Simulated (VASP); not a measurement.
AlGaBi2:

```
Al Bi Ga
1.0
     4.51305    0.00000    0.00000
     0.00000    4.51305    0.00000
     0.00000    0.00000    6.33535
Al Bi Ga
1 2 1
Direct
  0.00000 0.00000 0.00000
  0.00000 0.50000 0.25042
  0.50000 0.00000 0.74958
  0.50000 0.50000 0.50000
```

Base run:

```yaml
Program: VASP 6.6.1
Functional: PBE
Potentials_or_basis: VASP PAW PBE potentials, release 64 (Al, Bi_d, Ga_d)
Cutoff: 500 eV
k_mesh: 4 × 4 × 4
Occupations: fermi-dirac, width 0.02 eV
Spin: no spin polarisation
```

Its results: band gap on the k mesh zero (bands 23 and 24 overlap by 0.29 eV); pressure 1.7 GPa; largest force 0.074 eV/Å.

Problem. The run is repeated on the same cell with these changes: k mesh from 4 × 4 × 4 to 2 × 2 × 2. What comes out?

Solution. Band gap on the k mesh zero (bands 23 and 24 overlap by 0.24 eV); pressure 5.0 GPa; largest force 0.252 eV/Å.

Caveats: some runs use coarse meshes; spin-orbit coupling is left out, which moves the levels of the heavy elements.

Time and hardware: of two timed runs behind this (PBE single point; inputs of 4 atoms), the shorter needed 26 s of wall time and the longer 32 s, on one MPI rank of Intel Xeon 8481C. Launch command: `mpirun -np 1 vasp_std > vasp.out`. The hosts were shared, so the times are rough.
